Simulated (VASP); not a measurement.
# TeMoS in VASP: settings compared, part 2 of 2

VASP 6.6.1. The steps go on from the part before.

### Step 3. Single point, PBEsol

Input file INCAR:

```
SYSTEM = TeMoS
ALGO = Normal
DIPOL = 0.5 0.5 0.295
EDIFF = 1E-6
ENCUT = 400
GGA = PS
GGA_COMPAT = .FALSE.
IDIPOL = 3
ISIF = 2
ISMEAR = 0
LASPH = .TRUE.
LCHARG = .FALSE.
LDIPOL = .TRUE.
LREAL = .FALSE.
LWAVE = .FALSE.
NBANDS = 20
NELM = 120
NELMDL = -8
PREC = Accurate
SIGMA = 0.01
```

Input file KPOINTS:

```
k-points
0
G
  6 6 1
  0 0 0
```

Input file POSCAR:

```
TeMoS
1.0
    3.3412161630      0.0000000000      0.0000000000
   -1.6706080815      2.8935780767      0.0000000000
    0.0000000000      0.0000000000     30.5502953008
Mo S Te
1 1 1
Direct
    0.0000000000      0.0000000000      0.3005047140
    0.3333333333      0.6666666667      0.3476552986
    0.6666666667      0.3333333333      0.2356284987
```

Potentials or basis: VASP PAW PBE potentials, release 64 (Mo_sv, S, Te).

Command:

```console
$ cat potpaw_PBE.64/Mo_sv/POTCAR potpaw_PBE.64/S/POTCAR potpaw_PBE.64/Te/POTCAR > POTCAR
$ mpirun -np 1 vasp_std > vasp.out
```

OUTCAR:

```text
SYSTEM = TeMoS
   EDIFF = 1E-6
   ENCUT = 400
   GGA = PS
   ISIF = 2
   ISMEAR = 0
   LASPH = .TRUE.
   LREAL = .FALSE.
   NELM = 120
   NELMDL = -8
   PREC = Accurate

 ion  position               nearest neighbor table
   1  0.000  0.000  0.301-   2 2.41   2 2.41   2 2.41   3 2.77   3 2.77   3 2.77
   2  0.333  0.667  0.348-   1 2.41   1 2.41   1 2.41
   3  0.667  0.333  0.236-   1 2.77   1 2.77   1 2.77

  LATTYP: Found a hexagonal cell.
 ALAT       =     3.3412161630
 C/A-ratio  =     9.1434656755

  Lattice vectors:

 A1 = (   3.3412161630,   0.0000000000,   0.0000000000)
 A2 = (  -1.6706080815,   2.8935780767,   0.0000000000)
 A3 = (   0.0000000000,   0.0000000000,  30.5502953008)

Analysis of symmetry for initial positions (statically):
=====================================================================
 Subroutine PRICEL returns:
 Original cell was already a primitive cell.

 Routine SETGRP: Setting up the symmetry group for a
 hexagonal supercell.

 Subroutine GETGRP returns: Found  6 space group operations
 (whereof  6 operations were pure point group operations)
 out of a pool of 24 trial point group operations.

The static configuration has the point symmetry C_3v.

Analysis of symmetry for dynamics (positions and initial velocities):
=====================================================================
 Subroutine PRICEL returns:
 Original cell was already a primitive cell.

 Routine SETGRP: Setting up the symmetry group for a
 hexagonal supercell.

 Subroutine GETGRP returns: Found  6 space group operations
 (whereof  6 operations were pure point group operations)
 out of a pool of 24 trial point group operations.

The dynamic configuration has the point symmetry C_3v.

 Subroutine INISYM returns: Found  6 space group operations
 (whereof  6 operations are pure point group operations),
 and found     1 'primitive' translations

[... 99 lines left out ...]
  volume/ion in A,a.u.               =      98.45       664.40
  Fermi-wavevector in a.u.,A,eV,Ry     =   0.728251  1.376194  7.215836  0.530349
  Thomas-Fermi vector in A             =   1.819677
   LORBIT       =      0    0 simple, 1 ext, 2 COOP (PROOUT), +10 PAW based schemes
   GGA     = PS    functional components
   LHFCALC =     F    Hartree Fock is set to
   AEXX    =    0.0000 exact exchange contribution
   IVDW    =     0    specifies the selected vdW correction
   LEPSILON=     F    determine dielectric tensor
   LRPA    =     F    only Hartree local field effects (RPA)
 non-spin polarized calculation
 Gauss-broadening in eV      SIGMA  =   0.01
  energy-cutoff  :      400.00
  volume of cell :      295.36
 maximum number of plane-waves:      5487
 NGX is ok and might be reduce to    24
   NGX = 11   NGY = 11   NGZ = 99

 number of electron      26.0000001 magnetization

 dipolmoment           0.000000      0.000000      0.063186 electrons x Angstroem

 Free energy of the ion-electron system (eV)
  ---------------------------------------------------
  ext. energy  EPLUGINS =         0.00000000
  ---------------------------------------------------
  free energy    TOTEN  =       -20.82669139 eV

  energy without entropy =      -20.82669139  energy(sigma->0) =      -20.82669139

 E-fermi :  -1.7893     XC(G=0):  -2.6983

 val. band max:       -1.9766660960   @ k =   0.3333   0.3333   0.0000
 cond. band min:      -1.6040888326   @ k =   0.1667   0.1667   0.0000
 fundamental gap:      0.3725772634
 Fermi energy:        -1.7892517779

 k-point     1 :       0.0000    0.0000    0.0000
  band No.  band energies     occupation
      1     -63.2765      2.00000
      2     -37.4034      2.00000
      3     -37.3306      2.00000
      4     -37.3306      2.00000
      5     -16.0481      2.00000
      6     -15.1014      2.00000
[... 150 lines left out ...]
     19       4.7815      0.00000
     20       5.2775      0.00000

------------------------ aborting loop because EDIFF is reached ----------------------------------------

 vacuum level on the upper side and lower side of the slab       (xc-potential included)         0.571        -0.588

  FORCE on cell =-STRESS in cart. coord.  units (eV):
  Direction    XX          YY          ZZ          XY          YZ          ZX
  --------------------------------------------------------------------------------------
  -------------------------------------------------------------------------------------
  Total       -1.7609962     -1.7609962     -0.3579262      0.0000000      0.0000000     -0.0000000
  in kB       -9.5524289     -9.5524289     -1.9415514      0.0000000      0.0000000     -0.0000000
  external PRESSURE =      -7.0154698 kB  Pullay stress =       0.0000000 kB

 VOLUME and BASIS-vectors are now :
 -----------------------------------------------------------------------------
  energy-cutoff  :      400.00
  volume of cell :      295.36
      direct lattice vectors                 reciprocal lattice vectors
     3.341216163  0.000000000  0.000000000     0.299292219  0.172796443  0.000000000
    -1.670608081  2.893578077  0.000000000     0.000000000  0.345592887  0.000000000
     0.000000000  0.000000000 30.550295301     0.000000000  0.000000000  0.032732908

 POSITION                                       TOTAL-FORCE (eV/Angst)
 -----------------------------------------------------------------------------------
      0.00000      0.00000      9.18051         0.000000     -0.000000      0.068939
     -0.00000      1.92905     10.62097        -0.000000      0.000000     -0.113975
      1.67061      0.96453      7.19852         0.000000     -0.000000      0.045037
 -----------------------------------------------------------------------------------
    total drift:                               -0.000000      0.000000     -0.000527

  FREE ENERGIE OF THE ION-ELECTRON SYSTEM (eV)
  ---------------------------------------------------
  free  energy   TOTEN  =       -20.8266913946 eV

  energy  without entropy=      -20.8266913946  energy(sigma->0) =      -20.82669139

 vacuum level on the upper side and lower side of the slab         3.368         2.186
```

OSZICAR:

```text
N       E                     dE             d eps       ncg     rms          rms(c)
[... 19 lines left out ...]
DAV:  20    -0.208265909481E+02   -0.36978E-04   -0.14571E-05   344   0.162E-02    0.169E-02
DAV:  21    -0.208266396359E+02   -0.48688E-04   -0.41078E-06   300   0.101E-02    0.156E-02
DAV:  22    -0.208266545543E+02   -0.14918E-04   -0.79269E-07   284   0.363E-03    0.116E-02
DAV:  23    -0.208266710599E+02   -0.16506E-04   -0.43164E-07   256   0.257E-03    0.647E-03
DAV:  24    -0.208266804516E+02   -0.93917E-05   -0.20132E-07   244   0.172E-03    0.294E-03
DAV:  25    -0.208266851473E+02   -0.46957E-05   -0.54791E-08   240   0.100E-03    0.150E-03
DAV:  26    -0.208266904099E+02   -0.52627E-05   -0.17304E-07   248   0.143E-03    0.154E-03
DAV:  27    -0.208266913946E+02   -0.98469E-06   -0.13579E-08   248   0.538E-04
   1 F= -.20826691E+02 E0= -.20826691E+02  d E =-.118596-151
```

stdout:

```text
POSCAR found type information on POSCAR MoS Te
 POSCAR found :  3 types and       3 ions
 scaLAPACK will be used
 -----------------------------------------------------------------------------
|                                                                             |
|                                                                             |
|     You enforced a specific xc type in the INCAR file but a different       |
|     I HOPE YOU KNOW WHAT YOU ARE DOING!                                     |
|                                                                             |
 -----------------------------------------------------------------------------

 LDA part: xc-table for (Slater+PW92), standard interpolation
 POSCAR, INCAR and KPOINTS ok, starting setup
 FFT: planning ... GRIDC
 FFT: planning ... GRID_SOFT
 FFT: planning ... GRID
 WAVECAR not read
 entering main loop
```

It took 64 s on 1 thread of Intel Xeon 8481C, shared host; peak memory 0.34 GiB.

What came out:

```yaml
Free_energy: -20.8267 eV
Largest_force: 0.114 eV/Å
Band_gap_on_the_k_mesh: 0.37 eV (least direct gap 0.54 eV)
```

Forces in eV/Å, atoms in the order of the input:
```
Mo   0.000  0.000  0.069
S    0.000  0.000 -0.114
Te   0.000  0.000  0.045
```

Caveat: the PAW data sets were made with another functional, which shifts forces and pressure a little; spin-orbit coupling is left out, which moves the levels of the heavy elements.
